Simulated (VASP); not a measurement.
# GaSb (I-4m2) in VASP: a series of runs

Runs on GaSb. Level: PBE. Tasks: single point.

All numbers are computed with VASP 6.6.1; they aren't measurements. Logs are shortened: lines on timing, memory, paths and dates and some standing lists are left out, and cuts for length are marked.

### 1 The cell of the first run

Symmetry: I-4m2, No. 119, tetragonal system. Conventional cell: a = 5.403 Å, b = 5.403 Å, c = 3.162 Å, α = 90.00°, β = 90.00°, γ = 90.00°. Ga (site symmetry -4m2) has 8 Sb at 2.81 to 3.59 Å and 2 Ga at 3.16 Å within 3.7 Å. Within 3.7 Å of Sb (site symmetry -4m2) lie 8 Ga at 2.81 to 3.59 Å and 2 Sb at 3.16 Å.

### 2 Single point, PBE

Contents of INCAR:

```
SYSTEM = GaSb
PREC     = Accurate       ! precision mode
ENCUT    = 520            ! plane-wave cutoff, eV
EDIFF    = 1E-6           ! SCF threshold, eV
ISMEAR   = 0              ! smearing method
SIGMA    = 0.15           ! smearing width, eV
LREAL    = .False.        ! projectors in reciprocal space
LASPH    = .True.         ! aspherical terms in the spheres
NELM     = 100            ! most SCF steps
ALGO     = Normal         ! electronic algorithm
ISIF     = 2              ! what is computed and relaxed
LWAVE    = .False.        ! write WAVECAR
LCHARG   = .False.        ! write CHGCAR
GGA      = PE             ! functional
NBANDS   = 16             ! bands
```

Contents of KPOINTS:

```
Automatic mesh
0
Gamma
  16 16 16
  0 0 0
```

Contents of POSCAR:

```
GaSb
1.0
   -2.7014000000      2.7014000000      1.5811567257
    2.7014000000     -2.7014000000      1.5811567257
    2.7014000000      2.7014000000     -1.5811567257
Ga Sb
1 1
Direct
    0.2500000000      0.7500000000      0.5000000000
    0.0000000000      0.0000000000      0.0000000000
```

Potentials or basis: VASP PAW PBE potentials, release 64 (Ga_d, Sb).

On the command line:

```sh
$ cat potpaw_PBE.64/Ga_d/POTCAR potpaw_PBE.64/Sb/POTCAR > POTCAR
$ mpirun -np 1 vasp_std > vasp.out
```

OUTCAR:

```text
SYSTEM = GaSb
   PREC = Accurate
   ENCUT = 520
   EDIFF = 1E-6
   ISMEAR = 0
   LREAL = .False.
   LASPH = .True.
   NELM = 100
   ISIF = 2
   GGA = PE

 ion  position               nearest neighbor table
   1  0.250  0.750  0.500-   2 2.81   2 2.81   2 2.81   2 2.81
   2  0.000  0.000  0.000-   1 2.81   1 2.81   1 2.81   1 2.81

  LATTYP: Found a body centered tetragonal cell.
 ALAT       =     5.4028000000
 C/A-ratio  =     0.5853101080

  Lattice vectors:

 A1 = (  -2.7014000000,   2.7014000000,   1.5811567257)
 A2 = (   2.7014000000,  -2.7014000000,   1.5811567257)
 A3 = (   2.7014000000,   2.7014000000,  -1.5811567257)

Analysis of symmetry for initial positions (statically):
=====================================================================
 Subroutine PRICEL returns:
 Original cell was already a primitive cell.

 Routine SETGRP: Setting up the symmetry group for a
 body centered tetragonal supercell.

 Subroutine GETGRP returns: Found  8 space group operations
 (whereof  8 operations were pure point group operations)
 out of a pool of 16 trial point group operations.

The static configuration has the point symmetry D_2d.

Analysis of symmetry for dynamics (positions and initial velocities):
=====================================================================
 Subroutine PRICEL returns:
 Original cell was already a primitive cell.

 Routine SETGRP: Setting up the symmetry group for a
 body centered tetragonal supercell.

 Subroutine GETGRP returns: Found  8 space group operations
 (whereof  8 operations were pure point group operations)
 out of a pool of 16 trial point group operations.

The dynamic configuration has the point symmetry D_2d.

 Subroutine INISYM returns: Found  8 space group operations
 (whereof  8 operations are pure point group operations),
 and found     1 'primitive' translations

----------------------------------------------------------------------------------------

                                     Primitive cell

  volume of cell :      46.1544

  direct lattice vectors                    reciprocal lattice vectors
    -2.701400000  2.701400000  1.581156726     0.000000000  0.185089213  0.316224187
     2.701400000 -2.701400000  1.581156726     0.185089213  0.000000000  0.316224187
     2.701400000  2.701400000 -1.581156726     0.185089213  0.185089213  0.000000000

  length of vectors
     4.134631847  4.134631847  4.134631847     0.366409270  0.366409270  0.261755675

  position of ions in fractional coordinates (direct lattice)
     0.250000000  0.750000000  0.500000000
     0.000000000  0.000000000  0.000000000

  ion indices of the primitive-cell ions
   primitive index   ion index
                 1           1
                 2           2

----------------------------------------------------------------------------------------

 KPOINTS: Automatic mesh

Automatic generation of k-mesh.
 Grid dimensions read from file:
 generate k-points for:   16   16   16

 Generating k-lattice:

  Cartesian coordinates                     Fractional coordinates (reciprocal lattice)
     0.000000000  0.011568076  0.019764012     0.062500000  0.000000000  0.000000000
     0.011568076  0.000000000  0.019764012     0.000000000  0.062500000  0.000000000
     0.011568076  0.011568076  0.000000000     0.000000000  0.000000000  0.062500000

  Length of vectors
     0.022900579  0.022900579  0.016359730

  Shift w.r.t. Gamma in fractional coordinates (k-lattice)
     0.000000000  0.000000000  0.000000000

 Subroutine IBZKPT returns following result:
 ===========================================

 Found    349 irreducible k-points:

 Following reciprocal coordinates:
            Coordinates               Weight
  0.000000  0.000000  0.000000      1.000000
  0.062500  0.000000  0.000000      8.000000
  0.125000  0.000000  0.000000      8.000000
  0.187500 -0.000000  0.000000      8.000000
  0.250000  0.000000  0.000000      8.000000
  0.312500  0.000000  0.000000      8.000000
[... 16 lines left out ...]
 -0.125000  0.062500  0.000000     16.000000
 -0.062500  0.062500  0.000000      4.000000
 [... further k-points ...]
   k-points           NKPTS =    349   k-points in BZ     NKDIM =    349   number of bands    NBANDS=     16
   number of dos      NEDOS =    301   number of ions     NIONS =      2
   total plane-waves  NPLWV =  32768
   dimension x,y,z NGX =    32 NGY =   32 NGZ =   32
   dimension x,y,z NGXF=    64 NGYF=   64 NGZF=   64
   ions per type =               1   1
   NGX,Y,Z   is equivalent  to a cutoff of  12.87, 12.87, 12.87 a.u.
   NGXF,Y,Z  is equivalent  to a cutoff of  25.73, 25.73, 25.73 a.u.
 SYSTEM =  GaSb
   PREC   = accura    normal or accurate (medium, high low for compatibility)
   ISTART =      0    job   : 0-new  1-cont  2-samecut
   ICHARG =      2    charge: 1-file 2-atom 10-const
   ISPIN  =      1    spin polarized calculation?
   LNONCOLLINEAR =      F non collinear calculations
   LSORBIT =      F    spin-orbit coupling
   LASPH  =      T    aspherical Exc in radial PAW
   ENCUT  =  520.0 eV  38.22 Ry    6.18 a.u.   7.69  7.69  7.69*2*pi/ulx,y,z
   NELM   =    100;   NELMIN=  2; NELMDL= -5     # of ELM steps
   EDIFF  = 0.1E-05   stopping-criterion for ELM
   LREAL  =      F    real-space projection
   EDIFFG = 0.1E-04   stopping-criterion for IOM
   NSW    =      0    number of steps for IOM
   IBRION =     -1    ionic relax: 0-MD 1-quasi-New 2-CG
   NFREE  =      0    steps in history (QN), initial steepest desc. (CG)
   ISIF   =      2    stress and relaxation
   ISYM   =      2    0-nonsym 1-usesym 2-fastsym
   POTIM  = 0.5000    time-step for ionic-motion
   TEBEG  =    0.0;   TEEND  =   0.0 temperature during run
   PSTRESS=    0.0 pullay stress
   NELECT =      18.0000    total number of electrons
   NUPDOWN=      -1.0000    fix difference up-down
   EMIN   =  10.00;   EMAX   =-10.00  energy-range for DOS
   EFERMI =   0.00;   METHOD = LEGACY
   ISMEAR =     0;   SIGMA  =   0.15  broadening in eV -4-tet -1-fermi 0-gaus
   EFERMI_NEDOS =   21; number of points for ismear=-14 and -15
   IALGO  =     38    algorithm
   IMIX   =      4    mixing-type and parameters
     AMIX     =   0.40;   BMIX     =  1.00
     AMIX_MAG =   1.60;   BMIX_MAG =  1.00
  volume/ion in A,a.u.               =      23.08       155.73
  Fermi-wavevector in a.u.,A,eV,Ry     =   1.196083  2.260270 19.464703  1.430615
  Thomas-Fermi vector in A             =   2.332033
   LORBIT       =      0    0 simple, 1 ext, 2 COOP (PROOUT), +10 PAW based schemes
   GGA     = PE    functional components
   LHFCALC =     F    Hartree Fock is set to
   AEXX    =    0.0000 exact exchange contribution
   IVDW    =     0    specifies the selected vdW correction
   LEPSILON=     F    determine dielectric tensor
   LRPA    =     F    only Hartree local field effects (RPA)
 non-spin polarized calculation
 Gauss-broadening in eV      SIGMA  =   0.15
  energy-cutoff  :      520.00
  volume of cell :       46.15
 maximum number of plane-waves:      1258
   NGX = 15   NGY = 15   NGZ = 15

 number of electron      18.0000013 magnetization

 Free energy of the ion-electron system (eV)
  ---------------------------------------------------
  ext. energy  EPLUGINS =         0.00000000
  ---------------------------------------------------
  free energy    TOTEN  =        -6.97086891 eV

  energy without entropy =       -6.96226259  energy(sigma->0) =       -6.96656575

 E-fermi :   7.0754     XC(G=0): -10.4382

 val. band max:        7.0554603072   @ k =  -0.2500  -0.3125   0.0625
 cond. band min:       7.0765590353   @ k =   0.1875   0.0625   0.0000
 fundamental gap:      0.0210987281
 Fermi energy:         7.0754299351

 k-point     1 :       0.0000    0.0000    0.0000
  band No.  band energies     occupation
      1      -7.9375      2.00000
      2      -7.8538      2.00000
      3      -7.8465      2.00000
      4      -7.8204      2.00000
      5      -7.8204      2.00000
      6      -5.2008      2.00000
[... 8 lines left out ...]
     15      16.9904      0.00000
     16      18.0648      0.00000

 k-point     2 :       0.0625    0.0000    0.0000
  band No.  band energies     occupation
      1      -7.9323      2.00000
      2      -7.8544      2.00000
      3      -7.8456      2.00000
      4      -7.8226      2.00000
      5      -7.8226      2.00000
      6      -5.1240      2.00000
[... 8 lines left out ...]
     15      17.0700      0.00000
     16      17.3666      0.00000

 k-point     3 :       0.1250    0.0000    0.0000
  band No.  band energies     occupation
      1      -7.9175      2.00000
      2      -7.8564      2.00000
      3      -7.8433      2.00000
      4      -7.8288      2.00000
      5      -7.8286      2.00000
      6      -4.8940      2.00000
[... 8 lines left out ...]
     15      16.1149      0.00000
     16      16.8335      0.00000

 k-point     4 :       0.1875   -0.0000    0.0000
  band No.  band energies     occupation
      1      -7.8959      2.00000
      2      -7.8594      2.00000
      3      -7.8436      2.00000
      4      -7.8377      2.00000
      5      -7.8338      2.00000
      6      -4.5127      2.00000
[... 8 lines left out ...]
     15      15.3395      0.00000
     16      16.8879      0.00000
[... 324 lines left out ...]
 k-point    22 :      -0.1875    0.0625   -0.0000
  band No.  band energies     occupation
      1      -7.9163      2.00000
      2      -7.8590      2.00000
      3      -7.8424      2.00000
      4      -7.8289      2.00000
      5      -7.8271      2.00000
      6      -4.7853      2.00000
[... 8 lines left out ...]
     15      16.1950      0.00000
     16      16.7046      0.00000

 k-point    23 :      -0.1250    0.0625    0.0000
  band No.  band energies     occupation
      1      -7.9313      2.00000
      2      -7.8563      2.00000
      3      -7.8446      2.00000
      4      -7.8228      2.00000
      5      -7.8217      2.00000
      6      -5.0513      2.00000
[... 8 lines left out ...]
     15      16.8907      0.00000
     16      17.2245      0.00000

 k-point    24 :      -0.0625    0.0625    0.0000
  band No.  band energies     occupation
      1      -7.9370      2.00000
      2      -7.8547      2.00000
      3      -7.8460      2.00000
      4      -7.8205      2.00000
      5      -7.8200      2.00000
      6      -5.1644      2.00000
[... 8 lines left out ...]
     15      16.8352      0.00000
     16      17.9421      0.00000

 [... further k-points ...]
[... 5 lines left out ...]
  --------------------------------------------------------------------------------------
  -------------------------------------------------------------------------------------
  Total        1.0058704      1.0058704      0.4847190      0.0000000     -0.0000000      0.0000000
  in kB       34.9172416     34.9172416     16.8262723      0.0000000     -0.0000000      0.0000000
  external PRESSURE =      28.8869185 kB  Pullay stress =       0.0000000 kB

 VOLUME and BASIS-vectors are now :
 -----------------------------------------------------------------------------
  energy-cutoff  :      520.00
  volume of cell :       46.15
      direct lattice vectors                 reciprocal lattice vectors
    -2.701400000  2.701400000  1.581156726     0.000000000  0.185089213  0.316224187
     2.701400000 -2.701400000  1.581156726     0.185089213  0.000000000  0.316224187
     2.701400000  2.701400000 -1.581156726     0.185089213  0.185089213  0.000000000

 POSITION                                       TOTAL-FORCE (eV/Angst)
 -----------------------------------------------------------------------------------
      2.70140     -0.00000      0.79058        -0.000000      0.000000      0.000000
      0.00000      0.00000      0.00000         0.000000     -0.000000     -0.000000
 -----------------------------------------------------------------------------------
    total drift:                                0.000000     -0.000000     -0.000000

  FREE ENERGIE OF THE ION-ELECTRON SYSTEM (eV)
  ---------------------------------------------------
  free  energy   TOTEN  =        -6.9708689050 eV

  energy  without entropy=       -6.9622625928  energy(sigma->0) =       -6.96656575
```

Wall time 62 s (1 thread of Intel Xeon 6975P-C (Granite Rapids), shared host); peak memory 0.39 GiB.

What came out:

```yaml
Free_energy: -6.9709 eV
Pressure: 2.9 GPa
Band_gap_on_the_k_mesh: zero (bands 9 and 10 overlap by 5.09 eV)
```

Caveat: spin-orbit coupling is left out, which moves the levels of the heavy elements.

(Continued in part 2 of 2.)

The gap in the log of VASP goes by the Fermi energy; the results here count the filled bands.